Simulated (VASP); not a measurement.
# W2Se3S (an interface model) in VASP: single point with PBEsol+D3(BJ)

Aim: the single point of W2Se3S (an interface model) with PBEsol+D3(BJ).

All numbers are computed with VASP 6.6.1; they aren't measurements. Logs are shortened: lines on timing, memory, paths and dates and some standing lists are left out, and cuts for length are marked.

## (1) The cell of the first run

The cell holds layers of an interface, 6 atoms: a = 3.181 Å, b = 3.181 Å, c = 24.760 Å, α = 90.00°, β = 90.00°, γ = 120.00°.

## (2) Single point, PBEsol+D3(BJ)

File INCAR:

```
SYSTEM = W2Se3S
PREC     = Accurate       ! precision mode
ENCUT    = 400            ! plane-wave cutoff, eV
EDIFF    = 1E-6           ! SCF threshold, eV
ISMEAR   = 0              ! smearing method
SIGMA    = 0.04           ! smearing width, eV
LREAL    = .False.        ! projectors in reciprocal space
LASPH    = .True.         ! aspherical terms in the spheres
NELM     = 120            ! most SCF steps
ALGO     = Normal         ! electronic algorithm
ISIF     = 2              ! what is computed and relaxed
LWAVE    = .False.        ! write WAVECAR
LCHARG   = .False.        ! write CHGCAR
LDIPOL   = .True.       
IDIPOL   = 3            
DIPOL    = 0.5 0.5 0.501
GGA      = PS             ! functional
IVDW     = 12             ! dispersion correction
NBANDS   = 35             ! bands
GGA_COMPAT= .False.      
NELMDL   = -8
```

File KPOINTS:

```
regular mesh
0
Gamma
  12 12 1
  0 0 0
```

File POSCAR:

```
W2Se3S
1.0
    3.1813364734      0.0000000000      0.0000000000
   -1.5906682367      2.7551182039      0.0000000000
    0.0000000000      0.0000000000     24.7600000000
Se W S
3 2 1
Direct
    0.6666666667      0.3333333333      0.3084593066
    0.6666666667      0.3333333333      0.4458791384
    0.0000000000      0.0000000000      0.6918644435
    0.3333333333      0.6666666667      0.3772769911
    0.3333333333      0.6666666667      0.6226874428
    0.0000000000      0.0000000000      0.5606985904
```

Potentials or basis: VASP PAW PBE potentials, release 64 (Se, W_sv, S).

On the command line:

```bash
cat potpaw_PBE.64/Se/POTCAR potpaw_PBE.64/W_sv/POTCAR potpaw_PBE.64/S/POTCAR > POTCAR
mpirun -np 1 vasp_std > vasp.out
```

OUTCAR:

```text
SYSTEM = W2Se3S
   PREC = Accurate
   ENCUT = 400
   EDIFF = 1E-6
   ISMEAR = 0
   LREAL = .False.
   LASPH = .True.
   NELM = 120
   ISIF = 2
   GGA = PS
   IVDW = 12
   NELMDL = -8
 IVDW          = 12

 ion  position               nearest neighbor table
   1  0.667  0.333  0.308-   4 2.51   4 2.51   4 2.51
   2  0.667  0.333  0.446-   4 2.50   4 2.50   4 2.50
   3  0.000  0.000  0.692-   5 2.51   5 2.51   5 2.51
   4  0.333  0.667  0.377-   2 2.50   2 2.50   2 2.50   1 2.51   1 2.51   1 2.51
   5  0.333  0.667  0.623-   6 2.39   6 2.39   6 2.39   3 2.51   3 2.51   3 2.51
   6  0.000  0.000  0.561-   5 2.39   5 2.39   5 2.39

  LATTYP: Found a hexagonal cell.
 ALAT       =     3.1813364734
 C/A-ratio  =     7.7828925695

  Lattice vectors:

 A1 = (   3.1813364734,   0.0000000000,   0.0000000000)
 A2 = (  -1.5906682367,   2.7551182039,   0.0000000000)
 A3 = (   0.0000000000,   0.0000000000,  24.7600000000)

Analysis of symmetry for initial positions (statically):
=====================================================================
 Subroutine PRICEL returns:
 Original cell was already a primitive cell.

 Routine SETGRP: Setting up the symmetry group for a
 hexagonal supercell.

 Subroutine GETGRP returns: Found  6 space group operations
 (whereof  6 operations were pure point group operations)
 out of a pool of 24 trial point group operations.

The static configuration has the point symmetry C_3v.

Analysis of symmetry for dynamics (positions and initial velocities):
=====================================================================
 Subroutine PRICEL returns:
 Original cell was already a primitive cell.

 Routine SETGRP: Setting up the symmetry group for a
 hexagonal supercell.

 Subroutine GETGRP returns: Found  6 space group operations
 (whereof  6 operations were pure point group operations)
 out of a pool of 24 trial point group operations.

The dynamic configuration has the point symmetry C_3v.

 Subroutine INISYM returns: Found  6 space group operations
 (whereof  6 operations are pure point group operations),
 and found     1 'primitive' translations

----------------------------------------------------------------------------------------

                                     Primitive cell

  volume of cell :     217.0204

  direct lattice vectors                    reciprocal lattice vectors
     3.181336473  0.000000000  0.000000000     0.314333302  0.181480417  0.000000000
    -1.590668237  2.755118204  0.000000000     0.000000000  0.362960834  0.000000000
     0.000000000  0.000000000 24.760000000     0.000000000  0.000000000  0.040387722
[... 97 lines left out ...]
   NELECT =      52.0000    total number of electrons
   NUPDOWN=      -1.0000    fix difference up-down
   EMIN   =  10.00;   EMAX   =-10.00  energy-range for DOS
   EFERMI =   0.00;   METHOD = LEGACY
   ISMEAR =     0;   SIGMA  =   0.04  broadening in eV -4-tet -1-fermi 0-gaus
   EFERMI_NEDOS =   21; number of points for ismear=-14 and -15
   IALGO  =     38    algorithm
   IMIX   =      4    mixing-type and parameters
     AMIX     =   0.40;   BMIX     =  1.00
     AMIX_MAG =   1.60;   BMIX_MAG =  1.00
  volume/ion in A,a.u.               =      36.17       244.09
  Fermi-wavevector in a.u.,A,eV,Ry     =   1.016816  1.921504 14.067270  1.033915
  Thomas-Fermi vector in A             =   2.150182
   LORBIT       =      0    0 simple, 1 ext, 2 COOP (PROOUT), +10 PAW based schemes
   GGA     = PS    functional components
   LHFCALC =     F    Hartree Fock is set to
   AEXX    =    0.0000 exact exchange contribution
   IVDW    =    12    specifies the selected vdW correction
   LEPSILON=     F    determine dielectric tensor
   LRPA    =     F    only Hartree local field effects (RPA)
 non-spin polarized calculation
 Gauss-broadening in eV      SIGMA  =   0.04
  energy-cutoff  :      400.00
  volume of cell :      217.02
 maximum number of plane-waves:      3973
 NGX is ok and might be reduce to    24
   NGX = 11   NGY = 11   NGZ = 81

 number of electron      51.9999999 magnetization

 dipolmoment           0.000000      0.000000     -0.026730 electrons x Angstroem

 Free energy of the ion-electron system (eV)
  ---------------------------------------------------
  ext. energy  EPLUGINS =         0.00000000
  ---------------------------------------------------
  free energy    TOTEN  =       -47.32538632 eV

  energy without entropy =      -47.32538632  energy(sigma->0) =      -47.32538632

 E-fermi :   1.6992     XC(G=0):  -6.1648

 val. band max:        1.3494053094   @ k =   0.0000   0.0000   0.0000
 cond. band min:       2.4037461733   @ k =   0.1667   0.1667   0.0000
 fundamental gap:      1.0543408639
 Fermi energy:         1.6991905055

 k-point     1 :       0.0000    0.0000    0.0000
  band No.  band energies     occupation
      1     -73.1947      2.00000
      2     -72.5834      2.00000
      3     -37.4962      2.00000
      4     -37.2881      2.00000
      5     -37.2881      2.00000
      6     -36.9226      2.00000
[... 711 lines left out ...]
     34       6.2532      0.00000
     35       6.6601      0.00000

------------------------ aborting loop because EDIFF is reached ----------------------------------------

 vacuum level on the upper side and lower side of the slab       (xc-potential included)        -0.468         0.075

 Edisp (eV)   -2.22121

 E8    (eV) :    -1.5077

  FORCE on cell =-STRESS in cart. coord.  units (eV):
  Direction    XX          YY          ZZ          XY          YZ          ZX
  --------------------------------------------------------------------------------------
  -------------------------------------------------------------------------------------
  Total       1.98629     1.98629     0.31775    -0.00000     0.00000     0.00000
  in kB      14.66398    14.66398     2.34585    -0.00000     0.00000     0.00000
  external pressure =       10.56 kB  Pullay stress =        0.00 kB

 VOLUME and BASIS-vectors are now :
 -----------------------------------------------------------------------------
  energy-cutoff  :      400.00
  volume of cell :      217.02
      direct lattice vectors                 reciprocal lattice vectors
     3.181336473  0.000000000  0.000000000     0.314333302  0.181480417  0.000000000
    -1.590668237  2.755118204  0.000000000     0.000000000  0.362960834  0.000000000
     0.000000000  0.000000000 24.760000000     0.000000000  0.000000000  0.040387722

 POSITION                                       TOTAL-FORCE (eV/Angst)
 -----------------------------------------------------------------------------------
      1.59067      0.91837      7.63745        -0.000000      0.000000     -0.068609
      1.59067      0.91837     11.03997        -0.000000      0.000000      0.065797
      0.00000      0.00000     17.13056        -0.000000      0.000000      0.064843
     -0.00000      1.83675      9.34138        -0.000000     -0.000000     -0.001523
     -0.00000      1.83675     15.41774         0.000000     -0.000000     -0.039682
      0.00000      0.00000     13.88290        -0.000000      0.000000     -0.020826
 -----------------------------------------------------------------------------------
    total drift:                                0.000000     -0.000000      0.000348

  FREE ENERGIE OF THE ION-ELECTRON SYSTEM (eV)
  ---------------------------------------------------
  free  energy   TOTEN  =       -49.5465938275 eV

  energy  without entropy=      -49.5465938275  energy(sigma->0) =      -49.54659383

 vacuum level on the upper side and lower side of the slab         5.631         6.191
```

stdout:

```text
POSCAR found type information on POSCAR SeW S
 POSCAR found :  3 types and       6 ions
 scaLAPACK will be used
 -----------------------------------------------------------------------------
|                                                                             |
|                                                                             |
|     You enforced a specific xc type in the INCAR file but a different       |
|     I HOPE YOU KNOW WHAT YOU ARE DOING!                                     |
|                                                                             |
 -----------------------------------------------------------------------------

 LDA part: xc-table for (Slater+PW92), standard interpolation
 POSCAR, INCAR and KPOINTS ok, starting setup
 FFT: planning ... GRIDC
 FFT: planning ... GRID_SOFT
 FFT: planning ... GRID
 WAVECAR not read
 entering main loop
```

It took 7.2 min on 1 thread of Intel Xeon 8259CL, shared host; peak memory 0.35 GiB.

What came out:

```
Free energy                : -49.5466 eV
Largest force              : 0.069 eV/Å
Band gap on the k mesh     : 1.05 eV (least direct gap 1.33 eV)
Dispersion energy per atom : -0.370 eV
```

Forces in eV/Å, atoms in the order of the input:
```
Se   0.000  0.000 -0.069
Se   0.000  0.000  0.066
Se   0.000  0.000  0.065
W    0.000  0.000 -0.002
W    0.000  0.000 -0.040
S    0.000  0.000 -0.021
```

Caveat: the PAW data sets were made with another functional, which shifts forces and pressure a little; spin-orbit coupling is left out, which moves the levels of the heavy elements.
